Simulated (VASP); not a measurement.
# BN (R3m) in VASP: further runs

BN is run at these levels: LDA; tasks: single point.

Everything below comes from runs of VASP 6.6.1. Logs are shortened: lines on timing, memory, paths and dates and some standing lists are left out, and cuts for length are marked.

## (1) The cell of the first run

Symmetry: R3m, No. 160, trigonal system. Conventional cell: a = 2.634 Å, b = 2.634 Å, c = 5.955 Å, α = 90.00°, β = 90.00°, γ = 120.00°. B (site symmetry 3m) has 4 N at 1.49 to 1.60 Å within 2.0 Å. Within 2.0 Å of N (site symmetry 3m) lie 4 B at 1.49 to 1.60 Å.

## (2) Single point, LDA (5.96 Å³/atom)

INCAR

```
SYSTEM = BN
  ALGO = Normal
  EDIFF = 1E-6
  ENCUT = 600
  GGA_COMPAT = .False.
  ISIF = 2
  ISMEAR = 0
  LASPH = .True.
  LCHARG = .True.
  LELF = .True.
  LREAL = .False.
  LVHAR = .True.
  LWAVE = .False.
  NBANDS = 11
  NELM = 120
  PREC = Accurate
  SIGMA = 0.05
```

KPOINTS

```
k-points
0
Gamma
  12 12 12
  0 0 0
```

POSCAR

```
BN
1.0
    0.0000000000      1.8628059683      1.8628059683
    1.8628059683      0.0000000000      1.8628059683
    1.7669335545      1.7669335545      0.0958724138
B N
1 1
Direct
    0.0000000000      0.0000000000      0.0000000000
    0.7500000000      0.7500000000      0.7500000000
```

Potentials or basis: VASP PAW LDA potentials, release 64 (B, N).

Started as:

```bash
$ cat potpaw_LDA.64/B/POTCAR potpaw_LDA.64/N/POTCAR > POTCAR
$ mpirun -np 1 vasp_std > vasp.out
```

OUTCAR:

```text
SYSTEM = BN
   EDIFF = 1E-6
   ENCUT = 600
   ISIF = 2
   ISMEAR = 0
   LASPH = .True.
   LREAL = .False.
   NELM = 120
   PREC = Accurate

 ion  position               nearest neighbor table
   1  0.000  0.000  0.000-   2 1.49   2 1.60   2 1.60   2 1.60
   2  0.750  0.750  0.750-   1 1.49   1 1.60   1 1.60   1 1.60

  LATTYP: Found a trigonal (rhomboedric) cell.
 ALAT       =     2.5006598913
 COS(alpha) =     0.4450856131

  Lattice vectors:

 A1 = (   1.7669335545,  -0.0958724138,  -1.7669335545)
 A2 = (  -0.0958724138,   1.7669335545,  -1.7669335545)
 A3 = (   1.7669335545,   1.7669335545,   0.0958724138)

Analysis of symmetry for initial positions (statically):
=====================================================================
 Subroutine PRICEL returns:
 Original cell was already a primitive cell.

 Routine SETGRP: Setting up the symmetry group for a
 trigonal (rhombohedral) supercell.

 Subroutine GETGRP returns: Found  6 space group operations
 (whereof  6 operations were pure point group operations)
 out of a pool of 12 trial point group operations.

The static configuration has the point symmetry C_3v.

Analysis of symmetry for dynamics (positions and initial velocities):
=====================================================================
 Subroutine PRICEL returns:
 Original cell was already a primitive cell.

 Routine SETGRP: Setting up the symmetry group for a
 trigonal (rhombohedral) supercell.

 Subroutine GETGRP returns: Found  6 space group operations
 (whereof  6 operations were pure point group operations)
 out of a pool of 12 trial point group operations.

The dynamic configuration has the point symmetry C_3v.

 Subroutine INISYM returns: Found  6 space group operations
 (whereof  6 operations are pure point group operations),
 and found     1 'primitive' translations

----------------------------------------------------------------------------------------

                                     Primitive cell

  volume of cell :      11.9300

  direct lattice vectors                    reciprocal lattice vectors
     0.000000000  1.862805968  1.862805968    -0.275897265  0.260927298  0.275897265
     1.862805968  0.000000000  1.862805968     0.260927298 -0.275897265  0.275897265
     1.766933555  1.766933555  0.095872414     0.290867232  0.290867232 -0.290867232

  length of vectors
     2.634405464  2.634405464  2.500659891     0.469384338  0.469384338  0.503796824

  position of ions in fractional coordinates (direct lattice)
     0.000000000  0.000000000  0.000000000
     0.750000000  0.750000000  0.750000000

  ion indices of the primitive-cell ions
   primitive index   ion index
                 1           1
                 2           2

----------------------------------------------------------------------------------------

 KPOINTS: k-points

Automatic generation of k-mesh.
 Grid dimensions read from file:
 generate k-points for:   12   12   12

 Generating k-lattice:

  Cartesian coordinates                     Fractional coordinates (reciprocal lattice)
    -0.022991439  0.021743942  0.022991439     0.083333333  0.000000000 -0.000000000
     0.021743942 -0.022991439  0.022991439     0.000000000  0.083333333 -0.000000000
     0.024238936  0.024238936 -0.024238936     0.000000000  0.000000000  0.083333333

  Length of vectors
     0.039115361  0.039115361  0.041983069

  Shift w.r.t. Gamma in fractional coordinates (k-lattice)
     0.000000000  0.000000000  0.000000000

 Subroutine IBZKPT returns following result:
 ===========================================

 Found    189 irreducible k-points:

 Following reciprocal coordinates:
            Coordinates               Weight
  0.000000  0.000000  0.000000      1.000000
  0.083333  0.000000 -0.000000      6.000000
  0.166667  0.000000 -0.000000      6.000000
  0.250000  0.000000 -0.000000      6.000000
  0.333333  0.000000 -0.000000      6.000000
  0.416667  0.000000 -0.000000      6.000000
[... 16 lines left out ...]
  0.500000  0.166667  0.000000     12.000000
 -0.416667  0.166667  0.000000     12.000000
 [... further k-points ...]
   k-points           NKPTS =    189   k-points in BZ     NKDIM =    189   number of bands    NBANDS=     11
   number of dos      NEDOS =    301   number of ions     NIONS =      2
   total plane-waves  NPLWV =  11520
   dimension x,y,z NGX =    24 NGY =   24 NGZ =   20
   dimension x,y,z NGXF=    48 NGYF=   48 NGZF=   40
   ions per type =               1   1
   NGX,Y,Z   is equivalent  to a cutoff of  15.15, 15.15, 13.30 a.u.
   NGXF,Y,Z  is equivalent  to a cutoff of  30.29, 30.29, 26.59 a.u.
 SYSTEM =  BN
   PREC   = accura    normal or accurate (medium, high low for compatibility)
   ISTART =      0    job   : 0-new  1-cont  2-samecut
   ICHARG =      2    charge: 1-file 2-atom 10-const
   ISPIN  =      1    spin polarized calculation?
   LNONCOLLINEAR =      F non collinear calculations
   LSORBIT =      F    spin-orbit coupling
   LASPH  =      T    aspherical Exc in radial PAW
   ENCUT  =  600.0 eV  44.10 Ry    6.64 a.u.   5.26  5.26  4.99*2*pi/ulx,y,z
   NELM   =    120;   NELMIN=  2; NELMDL= -5     # of ELM steps
   EDIFF  = 0.1E-05   stopping-criterion for ELM
   LREAL  =      F    real-space projection
   EDIFFG = 0.1E-04   stopping-criterion for IOM
   NSW    =      0    number of steps for IOM
   IBRION =     -1    ionic relax: 0-MD 1-quasi-New 2-CG
   NFREE  =      0    steps in history (QN), initial steepest desc. (CG)
   ISIF   =      2    stress and relaxation
   ISYM   =      2    0-nonsym 1-usesym 2-fastsym
   POTIM  = 0.5000    time-step for ionic-motion
   TEBEG  =    0.0;   TEEND  =   0.0 temperature during run
   PSTRESS=    0.0 pullay stress
   NELECT =       8.0000    total number of electrons
   NUPDOWN=      -1.0000    fix difference up-down
   EMIN   =  10.00;   EMAX   =-10.00  energy-range for DOS
   EFERMI =   0.00;   METHOD = LEGACY
   ISMEAR =     0;   SIGMA  =   0.05  broadening in eV -4-tet -1-fermi 0-gaus
   EFERMI_NEDOS =   21; number of points for ismear=-14 and -15
   IALGO  =     38    algorithm
   IMIX   =      4    mixing-type and parameters
     AMIX     =   0.40;   BMIX     =  1.00
     AMIX_MAG =   1.60;   BMIX_MAG =  1.00
  volume/ion in A,a.u.               =       5.96        40.25
  Fermi-wavevector in a.u.,A,eV,Ry     =   1.432929  2.707843 27.936646  2.053286
  Thomas-Fermi vector in A             =   2.552503
   LORBIT       =      0    0 simple, 1 ext, 2 COOP (PROOUT), +10 PAW based schemes
   GGA     = CA    functional components
   LHFCALC =     F    Hartree Fock is set to
   AEXX    =    0.0000 exact exchange contribution
   IVDW    =     0    specifies the selected vdW correction
   LEPSILON=     F    determine dielectric tensor
   LRPA    =     F    only Hartree local field effects (RPA)
 non-spin polarized calculation
 Gauss-broadening in eV      SIGMA  =   0.05
  energy-cutoff  :      600.00
  volume of cell :       11.93
 maximum number of plane-waves:       414
 NGX is ok and might be reduce to    24

 number of electron       8.0000001 magnetization

 Free energy of the ion-electron system (eV)
  ---------------------------------------------------
  ext. energy  EPLUGINS =         0.00000000
  ---------------------------------------------------
  free energy    TOTEN  =       -19.25445749 eV

  energy without entropy =      -19.25445749  energy(sigma->0) =      -19.25445749

 E-fermi :   7.5077     XC(G=0): -13.0530

 val. band max:        7.3222166457   @ k =   0.0000   0.0000   0.0000
 cond. band min:      11.4299006453   @ k =   0.5000   0.5000   0.0000
 fundamental gap:      4.1076839996
 Fermi energy:         7.5076806956

 k-point     1 :       0.0000    0.0000    0.0000
  band No.  band energies     occupation
      1     -12.7134      2.00000
      2       7.2035      2.00000
      3       7.2035      2.00000
      4       7.3222      2.00000
      5      15.2084      0.00000
      6      15.2084      0.00000
      7      15.6481      0.00000
      8      19.3991      0.00000
      9      31.5908      0.00000
     10      34.7813      0.00000
     11      34.7814      0.00000

 k-point     2 :       0.0833    0.0000   -0.0000
  band No.  band energies     occupation
      1     -12.5518      2.00000
      2       6.2230      2.00000
      3       7.0584      2.00000
      4       7.1629      2.00000
      5      15.4598      0.00000
      6      15.5346      0.00000
      7      16.2148      0.00000
      8      19.6112      0.00000
      9      31.3053      0.00000
     10      32.3654      0.00000
     11      33.5918      0.00000

 k-point     3 :       0.1667    0.0000   -0.0000
  band No.  band energies     occupation
      1     -12.0732      2.00000
      2       4.0726      2.00000
      3       6.7059      2.00000
      4       6.7508      2.00000
      5      16.0331      0.00000
      6      16.0618      0.00000
      7      17.4563      0.00000
      8      20.2124      0.00000
      9      30.6486      0.00000
     10      30.6663      0.00000
     11      32.5144      0.00000

 k-point     4 :       0.2500    0.0000   -0.0000
  band No.  band energies     occupation
      1     -11.3005      2.00000
      2       1.6210      2.00000
      3       6.2630      2.00000
      4       6.3007      2.00000
      5      16.5397      0.00000
      6      16.6803      0.00000
      7      18.4469      0.00000
      8      20.9998      0.00000
      9      29.9759      0.00000
     10      30.1800      0.00000
     11      32.2806      0.00000

 k-point     5 :       0.3333    0.0000   -0.0000
  band No.  band energies     occupation
      1     -10.2955      2.00000
      2      -0.7156      2.00000
      3       5.8380      2.00000
      4       5.9580      2.00000
      5      16.9218      0.00000
      6      17.0534      0.00000
      7      19.0181      0.00000
      8      21.6596      0.00000
      9      30.0066      0.00000
     10      30.4135      0.00000
     11      32.8055      0.00000
[... 211 lines left out ...]
 k-point    21 :       0.3333    0.1667    0.0000
  band No.  band energies     occupation
      1     -10.3869      2.00000
      2       0.9373      2.00000
      3       4.7616      2.00000
      4       4.9923      2.00000
      5      15.2397      0.00000
      6      18.6476      0.00000
      7      19.4841      0.00000
      8      20.9749      0.00000
      9      26.3072      0.00000
     10      33.0732      0.00000
     11      35.2810      0.00000

 k-point    22 :       0.4167    0.1667    0.0000
  band No.  band energies     occupation
      1      -9.3646      2.00000
      2      -1.1059      2.00000
      3       4.2696      2.00000
      4       4.7209      2.00000
      5      15.8617      0.00000
      6      19.0491      0.00000
      7      19.9218      0.00000
      8      21.1105      0.00000
      9      27.0943      0.00000
     10      32.8260      0.00000
     11      34.9732      0.00000

 k-point    23 :       0.5000    0.1667    0.0000
  band No.  band energies     occupation
      1      -8.4678      2.00000
      2      -2.5617      2.00000
      3       3.7122      2.00000
      4       4.7465      2.00000
      5      16.3386      0.00000
      6      19.0204      0.00000
      7      20.4619      0.00000
      8      21.6220      0.00000
      9      27.4123      0.00000
     10      32.7789      0.00000
     11      34.5022      0.00000

 k-point    24 :      -0.4167    0.1667    0.0000
  band No.  band energies     occupation
      1      -8.3551      2.00000
      2      -2.7204      2.00000
      3       3.2820      2.00000
      4       5.0050      2.00000
      5      16.7884      0.00000
      6      18.7696      0.00000
      7      20.3889      0.00000
      8      22.4042      0.00000
      9      27.5426      0.00000
     10      32.4278      0.00000
     11      33.5714      0.00000

 [... further k-points ...]

------------------------ aborting loop because EDIFF is reached ----------------------------------------

  FORCE on cell =-STRESS in cart. coord.  units (eV):
  Direction    XX          YY          ZZ          XY          YZ          ZX
  --------------------------------------------------------------------------------------
  -------------------------------------------------------------------------------------
  Total       -0.7961661     -0.7961661     -0.7961661      1.8125518     -1.8125518     -1.8125518
  in kB     -106.9236576   -106.9236576   -106.9236576    243.4224115   -243.4224115   -243.4224115
  external PRESSURE =    -106.9236576 kB  Pullay stress =       0.0000000 kB

 VOLUME and BASIS-vectors are now :
 -----------------------------------------------------------------------------
  energy-cutoff  :      600.00
  volume of cell :       11.93
      direct lattice vectors                 reciprocal lattice vectors
     0.000000000  1.862805968  1.862805968    -0.275897265  0.260927298  0.275897265
     1.862805968  0.000000000  1.862805968     0.260927298 -0.275897265  0.275897265
     1.766933555  1.766933555  0.095872414     0.290867232  0.290867232 -0.290867232

 POSITION                                       TOTAL-FORCE (eV/Angst)
 -----------------------------------------------------------------------------------
      0.00000      0.00000      0.00000        -0.252949     -0.252949      0.252949
      2.72230      2.72230      2.86611         0.252949      0.252949     -0.252949
 -----------------------------------------------------------------------------------
    total drift:                                0.000025      0.000025     -0.000025

  FREE ENERGIE OF THE ION-ELECTRON SYSTEM (eV)
  ---------------------------------------------------
  free  energy   TOTEN  =       -19.2544574860 eV

  energy  without entropy=      -19.2544574860  energy(sigma->0) =      -19.25445749
```

Run time: 12 s. Hardware: 1 thread of Intel Xeon Platinum 8375C at 2.90GHz (Ice Lake), shared host; peak memory 0.14 GiB.

Results:

* Free energy: -19.2545 eV
* Pressure: -10.7 GPa
* Largest force: 0.438 eV/Å
* Band gap on the k mesh: 4.11 eV (least direct gap 7.89 eV)

Forces on the atoms (eV/Å):
```
B   -0.253 -0.253  0.253
N    0.253  0.253 -0.253
```

Stress tensor (GPa, compression positive):
```
-10.69  24.34 -24.34
 24.34 -10.69 -24.34
-24.34 -24.34 -10.69
```

Caveat: the cell stands under tension. A k mesh can miss the band edges.

## (3) Single point, LDA (5.96 Å³/atom)

INCAR

```
ALGO     = Normal         # electronic algorithm
EDIFF    = 1E-6           # SCF threshold, eV
ENCUT    = 600            # plane-wave cutoff, eV
GGA      = CA             # functional
GGA_COMPAT= False        
ISIF     = 2              # what is computed and relaxed
ISMEAR   = 0              # smearing method
LASPH    = True           # aspherical terms in the spheres
LCHARG   = False          # write CHGCAR
LREAL    = False          # projectors in reciprocal space
LWAVE    = False          # write WAVECAR
NBANDS   = 11             # bands
NELM     = 120            # most SCF steps
PREC     = Accurate       # precision mode
SIGMA    = 0.05           # smearing width, eV
```

KPOINTS

```
k-points
0
Gamma
  12 12 12
```

POSCAR

```
BN
1.0
    0.0000000000      1.7656330851      1.7656330851
    1.7656330851      0.0000000000      1.7656330851
    1.8641554113      1.8641554113     -0.0985223262
B N
1 1
Direct
    0.0000000000      0.0000000000      0.0000000000
    0.7500000000      0.7500000000      0.7500000000
```

Potentials or basis: VASP PAW LDA potentials, release 64 (B, N).

Started as:

```bash
$ cat potpaw_LDA.64/B/POTCAR potpaw_LDA.64/N/POTCAR > POTCAR
$ mpirun -np 1 vasp_std > vasp.out
```

Run time: 13 s. Hardware: 1 thread of Intel Xeon Platinum 8375C at 2.90GHz (Ice Lake), shared host; peak memory 0.14 GiB.

Results (log left out):

| Quantity | Value |
| --- | --- |
| Free energy | -19.2621 eV |
| Pressure | -11.0 GPa |
| Largest force | 0.195 eV/Å |
| Band gap on the k mesh | 4.04 eV (least direct gap 6.29 eV) |

Forces on the atoms (eV/Å):
```
B   -0.113 -0.113  0.113
N    0.113  0.113 -0.113
```

Stress tensor (GPa, compression positive):
```
-10.96 -22.42  22.42
-22.42 -10.96  22.42
 22.42  22.42 -10.96
```

Levels at points of the mesh, in eV from the valence-band top:
| k point | band 2 | band 3 | band 4 | band 5 | band 6 | band 7 |
| --- | --- | --- | --- | --- | --- | --- |
| (0.00, 0.00, 0.00) | -0.48 | 0.00 | 0.00 | 6.29 | 9.23 | 9.23 |
| (0.50, 0.00, 0.00) | -10.71 | -2.28 | -2.22 | 8.52 | 10.37 | 10.97 |
| (0.50, 0.50, 0.00) | -8.99 | -5.41 | -4.54 | 4.04 | 9.19 | 16.69 |
| (0.00, 0.00, 0.50) | -10.93 | -1.46 | -1.46 | 10.93 | 10.93 | 11.43 |

Caveat: the cell stands under tension. A k mesh can miss the band edges.

## (4) Single point, LDA (6.19 Å³/atom)

This run uses another cell than the first one, of 6.19 Å³/atom.

INCAR

```
SYSTEM = BN
PREC     = Accurate       ! precision mode
ENCUT    = 600            ! plane-wave cutoff, eV
EDIFF    = 1E-6           ! SCF threshold, eV
ISMEAR   = 0              ! smearing method
SIGMA    = 0.05           ! smearing width, eV
LREAL    = .False.        ! projectors in reciprocal space
LASPH    = .True.         ! aspherical terms in the spheres
NELM     = 120            ! most SCF steps
ALGO     = Normal         ! electronic algorithm
ISIF     = 2              ! what is computed and relaxed
LWAVE    = .False.        ! write WAVECAR
LCHARG   = .False.        ! write CHGCAR
NBANDS   = 11             ! bands
GGA_COMPAT= .False.
```

KPOINTS

```
regular mesh
0
Gamma
  12 12 12
  0 0 0
```

POSCAR

```
BN
1.0
    0.0000000000      1.8120638252      1.8120638252
    1.8120638252      0.0000000000      1.8120638252
    1.8615935698      1.8615935698     -0.0495297446
B N
1 1
Direct
    0.0000000000      0.0000000000      0.0000000000
    0.7500000000      0.7500000000      0.7500000000
```

Started as:

```bash
$ cat potpaw_LDA.64/B/POTCAR potpaw_LDA.64/N/POTCAR > POTCAR
$ mpirun -np 1 vasp_std > vasp.out
```

Wall time 14 s (1 thread of Intel Xeon Platinum 8375C at 2.90GHz (Ice Lake), shared host); peak memory 0.14 GiB.

The run converged. Its results:

| Quantity | Value |
| --- | --- |
| Free energy | -19.3089 eV |
| Pressure | -25.5 GPa |
| Largest force | 0.105 eV/Å |
| Band gap on the k mesh | 4.19 eV (least direct gap 7.38 eV) |

Forces in eV/Å, atoms in the order of the input:
```
B   -0.060 -0.060  0.060
N    0.060  0.060 -0.060
```

Stress tensor (GPa, compression positive):
```
-25.52 -10.34  10.34
-10.34 -25.52  10.34
 10.34  10.34 -25.52
```

Levels at points of the mesh, in eV from the valence-band top:
```
           k point  band 2  band 3  band 4  band 5  band 6  band 7
(0.00, 0.00, 0.00)   -0.18    0.00    0.00    7.38    8.75    8.75
(0.50, 0.00, 0.00)  -10.31   -2.03   -1.98    9.02   10.06   10.54
(0.50, 0.50, 0.00)   -8.64   -4.96   -4.52    4.19    8.88   16.72
(0.00, 0.00, 0.50)  -10.43   -1.62   -1.62   10.25   10.52   10.52
```

Caveat: the cell stands under tension. A k mesh can miss the band edges.

## (5) The runs side by side

| cell | gap on the mesh (eV) | pressure (GPa) | largest force (eV/Å) |
| --- | --- | --- | --- |
| a = 2.634, b = 2.634, c = 2.501 Å, angles 58.2, 58.2, 60.0°, 2 atoms | 4.11 | -10.7 | 0.44 |
| a = 2.497, b = 2.497, c = 2.638 Å, angles 61.8, 61.8, 60.0°, 2 atoms | 4.04 | -11.0 | 0.20 |
| a = 2.563, b = 2.563, c = 2.633 Å, angles 60.9, 60.9, 60.0°, 2 atoms | 4.19 | -25.5 | 0.10 |

Alike in all rows: task single point; level LDA; potentials or basis VASP PAW LDA potentials, release 64 (B, N); no spin polarisation; k mesh 12 × 12 × 12; cutoff (eV) 600; smearing gaussian 0.05 eV.

Caveats: the cell stands under tension.

Total energies depend on the potentials used, so only differences within one code and one set of settings carry meaning.
